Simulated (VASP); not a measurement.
# MgS (F-43m) in VASP: single point with PBEsol

Aim: the single point of MgS with PBEsol.

All numbers are computed with VASP 6.6.1; they aren't measurements. Logs are shortened: lines on timing, memory, paths and dates and some standing lists are left out, and cuts for length are marked.

## 1. The cell of the first run

It takes space group F-43m (No. 216, cubic). Conventional cell: a = 5.649 Å, b = 5.649 Å, c = 5.649 Å, α = 90.00°, β = 90.00°, γ = 90.00°. Within 3.2 Å of Mg (site symmetry -43m) lie 4 S at 2.45 Å. Within 3.2 Å of S (site symmetry -43m) lie 4 Mg at 2.45 Å.

## 2. Single point, PBEsol

INCAR

```
SYSTEM = MgS
ALGO = Normal
EDIFF = 1E-6
ENCUT = 600
GGA = PS
GGA_COMPAT = .False.
ISIF = 2
ISMEAR = 0
LASPH = .True.
LCHARG = .False.
LREAL = .False.
LWAVE = .False.
NBANDS = 11
NELM = 120
PREC = Accurate
SIGMA = 0.02
```

KPOINTS

```
k-points
0
Gamma
  8 8 8
  0 0 0
```

POSCAR

```
MgS
1.0
    0.0000000000      2.8244326281      2.8244326281
    2.8244326281      0.0000000000      2.8244326281
    2.8244326281      2.8244326281      0.0000000000
Mg S
1 1
Direct
    0.0000000000      0.0000000000      0.0000000000
    0.2500000000      0.2500000000      0.2500000000
```

Potentials or basis: VASP PAW PBE potentials, release 64 (Mg, S).

Launch:

```bash
$ cat potpaw_PBE.64/Mg/POTCAR potpaw_PBE.64/S/POTCAR > POTCAR
$ mpirun -np 1 vasp_std > vasp.out
```

OUTCAR:

```text
SYSTEM = MgS
   EDIFF = 1E-6
   ENCUT = 600
   GGA = PS
   ISIF = 2
   ISMEAR = 0
   LASPH = .True.
   LREAL = .False.
   NELM = 120
   PREC = Accurate

 ion  position               nearest neighbor table
   1  0.000  0.000  0.000-   2 2.45   2 2.45   2 2.45   2 2.45
   2  0.250  0.250  0.250-   1 2.45   1 2.45   1 2.45   1 2.45

  LATTYP: Found a face centered cubic cell.
 ALAT       =     5.6488652562

  Lattice vectors:

 A1 = (   0.0000000000,   2.8244326281,   2.8244326281)
 A2 = (   2.8244326281,   0.0000000000,   2.8244326281)
 A3 = (   2.8244326281,   2.8244326281,   0.0000000000)

Analysis of symmetry for initial positions (statically):
=====================================================================
 Subroutine PRICEL returns:
 Original cell was already a primitive cell.

 Routine SETGRP: Setting up the symmetry group for a
 face centered cubic supercell.

 Subroutine GETGRP returns: Found 24 space group operations
 (whereof 24 operations were pure point group operations)
 out of a pool of 48 trial point group operations.

The static configuration has the point symmetry T_d .

Analysis of symmetry for dynamics (positions and initial velocities):
=====================================================================
 Subroutine PRICEL returns:
 Original cell was already a primitive cell.

 Routine SETGRP: Setting up the symmetry group for a
 face centered cubic supercell.

 Subroutine GETGRP returns: Found 24 space group operations
 (whereof 24 operations were pure point group operations)
 out of a pool of 48 trial point group operations.

The dynamic configuration has the point symmetry T_d .

 Subroutine INISYM returns: Found 24 space group operations
 (whereof 24 operations are pure point group operations),
 and found     1 'primitive' translations

----------------------------------------------------------------------------------------

                                     Primitive cell

  volume of cell :      45.0634

  direct lattice vectors                    reciprocal lattice vectors
     0.000000000  2.824432628  2.824432628    -0.177026704  0.177026704  0.177026704
     2.824432628  0.000000000  2.824432628     0.177026704 -0.177026704  0.177026704
     2.824432628  2.824432628  0.000000000     0.177026704  0.177026704 -0.177026704

  length of vectors
     3.994350929  3.994350929  3.994350929     0.306619246  0.306619246  0.306619246

  position of ions in fractional coordinates (direct lattice)
     0.000000000  0.000000000  0.000000000
     0.250000000  0.250000000  0.250000000

  ion indices of the primitive-cell ions
   primitive index   ion index
                 1           1
                 2           2

----------------------------------------------------------------------------------------

 KPOINTS: k-points

Automatic generation of k-mesh.
 Grid dimensions read from file:
 generate k-points for:    8    8    8

 Generating k-lattice:

  Cartesian coordinates                     Fractional coordinates (reciprocal lattice)
    -0.022128338  0.022128338  0.022128338     0.125000000  0.000000000  0.000000000
     0.022128338 -0.022128338  0.022128338     0.000000000  0.125000000  0.000000000
     0.022128338  0.022128338 -0.022128338     0.000000000  0.000000000  0.125000000

  Length of vectors
     0.038327406  0.038327406  0.038327406

  Shift w.r.t. Gamma in fractional coordinates (k-lattice)
     0.000000000  0.000000000  0.000000000

 Subroutine IBZKPT returns following result:
 ===========================================

 Found     29 irreducible k-points:

 Following reciprocal coordinates:
            Coordinates               Weight
  0.000000  0.000000  0.000000      1.000000
  0.125000  0.000000  0.000000      8.000000
  0.250000  0.000000  0.000000      8.000000
  0.375000  0.000000  0.000000      8.000000
  0.500000  0.000000  0.000000      4.000000
  0.125000  0.125000  0.000000      6.000000
[... 16 lines left out ...]
  0.500000  0.250000  0.125000     48.000000
 -0.375000  0.250000  0.125000     24.000000
 [... further k-points ...]
   k-points           NKPTS =     29   k-points in BZ     NKDIM =     29   number of bands    NBANDS=     11
   number of dos      NEDOS =    301   number of ions     NIONS =      2
   total plane-waves  NPLWV =  32768
   dimension x,y,z NGX =    32 NGY =   32 NGZ =   32
   dimension x,y,z NGXF=    64 NGYF=   64 NGZF=   64
   ions per type =               1   1
   NGX,Y,Z   is equivalent  to a cutoff of  13.32, 13.32, 13.32 a.u.
   NGXF,Y,Z  is equivalent  to a cutoff of  26.64, 26.64, 26.64 a.u.
 SYSTEM =  MgS
   PREC   = accura    normal or accurate (medium, high low for compatibility)
   ISTART =      0    job   : 0-new  1-cont  2-samecut
   ICHARG =      2    charge: 1-file 2-atom 10-const
   ISPIN  =      1    spin polarized calculation?
   LNONCOLLINEAR =      F non collinear calculations
   LSORBIT =      F    spin-orbit coupling
   LASPH  =      T    aspherical Exc in radial PAW
   ENCUT  =  600.0 eV  44.10 Ry    6.64 a.u.   7.98  7.98  7.98*2*pi/ulx,y,z
   NELM   =    120;   NELMIN=  2; NELMDL= -5     # of ELM steps
   EDIFF  = 0.1E-05   stopping-criterion for ELM
   LREAL  =      F    real-space projection
   EDIFFG = 0.1E-04   stopping-criterion for IOM
   NSW    =      0    number of steps for IOM
   IBRION =     -1    ionic relax: 0-MD 1-quasi-New 2-CG
   NFREE  =      0    steps in history (QN), initial steepest desc. (CG)
   ISIF   =      2    stress and relaxation
   ISYM   =      2    0-nonsym 1-usesym 2-fastsym
   POTIM  = 0.5000    time-step for ionic-motion
   TEBEG  =    0.0;   TEEND  =   0.0 temperature during run
   PSTRESS=    0.0 pullay stress
   NELECT =       8.0000    total number of electrons
   NUPDOWN=      -1.0000    fix difference up-down
   EMIN   =  10.00;   EMAX   =-10.00  energy-range for DOS
   EFERMI =   0.00;   METHOD = LEGACY
   ISMEAR =     0;   SIGMA  =   0.02  broadening in eV -4-tet -1-fermi 0-gaus
   EFERMI_NEDOS =   21; number of points for ismear=-14 and -15
   IALGO  =     38    algorithm
   IMIX   =      4    mixing-type and parameters
     AMIX     =   0.40;   BMIX     =  1.00
     AMIX_MAG =   1.60;   BMIX_MAG =  1.00
  volume/ion in A,a.u.               =      22.53       152.05
  Fermi-wavevector in a.u.,A,eV,Ry     =   0.920090  1.738718 11.518222  0.846565
  Thomas-Fermi vector in A             =   2.045357
   LORBIT       =      0    0 simple, 1 ext, 2 COOP (PROOUT), +10 PAW based schemes
   GGA     = PS    functional components
   LHFCALC =     F    Hartree Fock is set to
   AEXX    =    0.0000 exact exchange contribution
   IVDW    =     0    specifies the selected vdW correction
   LEPSILON=     F    determine dielectric tensor
   LRPA    =     F    only Hartree local field effects (RPA)
 non-spin polarized calculation
 Gauss-broadening in eV      SIGMA  =   0.02
  energy-cutoff  :      600.00
  volume of cell :       45.06
 maximum number of plane-waves:      1540
   NGX = 15   NGY = 15   NGZ = 15

 number of electron       8.0000000 magnetization

 Free energy of the ion-electron system (eV)
  ---------------------------------------------------
  ext. energy  EPLUGINS =         0.00000000
  ---------------------------------------------------
  free energy    TOTEN  =        -8.91807018 eV

  energy without entropy =       -8.91807018  energy(sigma->0) =       -8.91807018

 E-fermi :   1.1749     XC(G=0):  -8.6034

 val. band max:        1.0441512919   @ k =   0.0000   0.0000   0.0000
 cond. band min:       4.3739327497   @ k =   0.0000   0.0000   0.0000
 fundamental gap:      3.3297814578
 Fermi energy:         1.1749381844

 k-point     1 :       0.0000    0.0000    0.0000
  band No.  band energies     occupation
      1     -10.2479      2.00000
      2       1.0442      2.00000
      3       1.0442      2.00000
      4       1.0442      2.00000
      5       4.3739      0.00000
      6       8.9345      0.00000
      7       8.9345      0.00000
      8       8.9345      0.00000
      9      11.8423      0.00000
     10      11.8423      0.00000
     11      14.6472      0.00000

 k-point     2 :       0.1250    0.0000    0.0000
  band No.  band energies     occupation
      1     -10.1580      2.00000
      2       0.3392      2.00000
      3       0.9898      2.00000
      4       0.9898      2.00000
      5       5.0509      0.00000
      6       8.7405      0.00000
      7       9.1136      0.00000
      8       9.1136      0.00000
      9      11.3602      0.00000
     10      11.3602      0.00000
     11      13.9932      0.00000

 k-point     3 :       0.2500    0.0000    0.0000
  band No.  band energies     occupation
      1      -9.9248      2.00000
      2      -0.8594      2.00000
      3       0.8673      2.00000
      4       0.8673      2.00000
      5       5.9138      0.00000
      6       8.7597      0.00000
      7       9.1400      0.00000
      8       9.1400      0.00000
      9      11.4114      0.00000
     10      11.4114      0.00000
     11      13.1310      0.00000

 k-point     4 :       0.3750    0.0000    0.0000
  band No.  band energies     occupation
      1      -9.6630      2.00000
      2      -1.8042      2.00000
      3       0.7552      2.00000
      4       0.7552      2.00000
      5       6.0936      0.00000
      6       8.7697      0.00000
      7       8.7697      0.00000
      8       9.2845      0.00000
      9      12.7311      0.00000
     10      12.7311      0.00000
     11      13.1608      0.00000

 k-point     5 :       0.5000    0.0000    0.0000
  band No.  band energies     occupation
      1      -9.5439      2.00000
      2      -2.1632      2.00000
      3       0.7114      2.00000
      4       0.7114      2.00000
      5       6.0641      0.00000
      6       8.5951      0.00000
      7       8.5951      0.00000
      8       9.5003      0.00000
      9      13.8052      0.00000
     10      14.2286      0.00000
     11      14.2286      0.00000
[... 211 lines left out ...]
 k-point    21 :       0.5000    0.5000    0.0000
  band No.  band energies     occupation
      1      -9.3169      2.00000
      2      -1.8273      2.00000
      3      -0.0129      2.00000
      4      -0.0129      2.00000
      5       4.7484      0.00000
      6       6.5983      0.00000
      7      12.1392      0.00000
      8      13.2605      0.00000
      9      13.2605      0.00000
     10      14.9631      0.00000
     11      14.9659      0.00000

 k-point    22 :       0.3750    0.2500    0.1250
  band No.  band energies     occupation
      1      -9.7441      2.00000
      2      -1.0668      2.00000
      3       0.1776      2.00000
      4       0.6584      2.00000
      5       6.6355      0.00000
      6       7.9342      0.00000
      7       8.5311      0.00000
      8      10.1967      0.00000
      9      10.7056      0.00000
     10      13.3986      0.00000
     11      15.3649      0.00000

 k-point    23 :       0.5000    0.2500    0.1250
  band No.  band energies     occupation
      1      -9.5267      2.00000
      2      -1.5786      2.00000
      3      -0.1802      2.00000
      4       0.4776      2.00000
      5       6.9019      0.00000
      6       7.7344      0.00000
      7       8.8748      0.00000
      8      10.0285      0.00000
      9      11.8507      0.00000
     10      14.4894      0.00000
     11      15.0729      0.00000

 k-point    24 :      -0.3750    0.2500    0.1250
  band No.  band energies     occupation
      1      -9.4298      2.00000
      2      -1.8001      2.00000
      3      -0.2865      2.00000
      4       0.3804      2.00000
      5       6.9780      0.00000
      6       7.4445      0.00000
      7       9.7323      0.00000
      8       9.8224      0.00000
      9      12.3906      0.00000
     10      13.8072      0.00000
     11      15.2309      0.00000

 [... further k-points ...]

------------------------ aborting loop because EDIFF is reached ----------------------------------------

  FORCE on cell =-STRESS in cart. coord.  units (eV):
  Direction    XX          YY          ZZ          XY          YZ          ZX
  --------------------------------------------------------------------------------------
  -------------------------------------------------------------------------------------
  Total        0.0052357      0.0052357      0.0052357      0.0000000      0.0000000      0.0000000
  in kB        0.1861506      0.1861506      0.1861506      0.0000000      0.0000000      0.0000000
  external PRESSURE =       0.1861506 kB  Pullay stress =       0.0000000 kB

 VOLUME and BASIS-vectors are now :
 -----------------------------------------------------------------------------
  energy-cutoff  :      600.00
  volume of cell :       45.06
      direct lattice vectors                 reciprocal lattice vectors
     0.000000000  2.824432628  2.824432628    -0.177026704  0.177026704  0.177026704
     2.824432628  0.000000000  2.824432628     0.177026704 -0.177026704  0.177026704
     2.824432628  2.824432628  0.000000000     0.177026704  0.177026704 -0.177026704

 POSITION                                       TOTAL-FORCE (eV/Angst)
 -----------------------------------------------------------------------------------
      0.00000      0.00000      0.00000         0.000000      0.000000      0.000000
      1.41222      1.41222      1.41222        -0.000000     -0.000000     -0.000000
 -----------------------------------------------------------------------------------
    total drift:                               -0.000000     -0.000000     -0.000000

  FREE ENERGIE OF THE ION-ELECTRON SYSTEM (eV)
  ---------------------------------------------------
  free  energy   TOTEN  =        -8.9180701801 eV

  energy  without entropy=       -8.9180701801  energy(sigma->0) =       -8.91807018
```

Run time: 17 s. Hardware: 1 thread of Intel Xeon 8481C, shared host; peak memory 0.18 GiB.

Results:

```
Free energy            : -8.9181 eV
Pressure               : 0.0 GPa
Band gap on the k mesh : 3.33 eV
```

Caveat: the PAW data sets were made with another functional, which shifts forces and pressure a little. A k mesh can miss the band edges.
